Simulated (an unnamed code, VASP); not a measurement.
## One calculation of Zn3MoAs3, two programs

```
Zn Mo As
1.0
     5.19831    0.00000    0.00000
     0.00000    5.19831    0.00000
     0.00000    0.00000    5.19831
Zn Mo As
3 1 3
Cartesian
  0.0000 2.5992 2.5992
  2.5992 0.0000 2.5992
  2.5992 2.5992 0.0000
  2.5992 2.5992 2.5992
  2.5992 0.0000 0.0000
  0.0000 2.5992 0.0000
  0.0000 0.0000 2.5992
```

Alike in both runs: task single point; functional PBE; k mesh 4 × 4 × 4; occupations gaussian, width 0.1 eV; no spin polarisation.

```csv
,VASP,unnamed code
version,VASP 6.6.1,unnamed code
potentials or method,"VASP PAW PBE potentials, release 64 (Zn, Mo_sv, As)","scalar-relativistic, plane waves, PAW"
plane-wave cutoff (eV),520,420
valence electrons in the cell,65,95
```

|  | VASP | unnamed code | unnamed code less VASP |
| --- | --- | --- | --- |
| gap on the k mesh at the Fermi level (eV) | none | none | - |
| pressure (GPa) | 0.5 | 0.3 | -0.23 |

A gap of «none» marks a metal or a gap that the smearing closes. With one functional, cell and mesh, what is left measures potentials, basis and numerics. VASP's potentials hold 65 valence electrons a cell and the unnamed code's 95, so a difference there can come from the potentials and not from the codes.

Run times:

|  | VASP | unnamed code |
| --- | --- | --- |
| wall time | not given | 5.2 s |
| run on | 1 core | 1 thread |
| processor | AMD EPYC 7R13 (Zen 3) | Arm Neoverse V2 |
| launch command | `mpirun -np 1 vasp_std > vasp.out` | `dft run input.yaml --threads 1 --pin off --max-ram 2048MiB --backend cpu --events-out ev --progress --plain --runs-dir out` |

Each run was timed once on a host shared with other jobs, which can slow it. A run may also have computed things that aren't shown. The unnamed code was a development build.
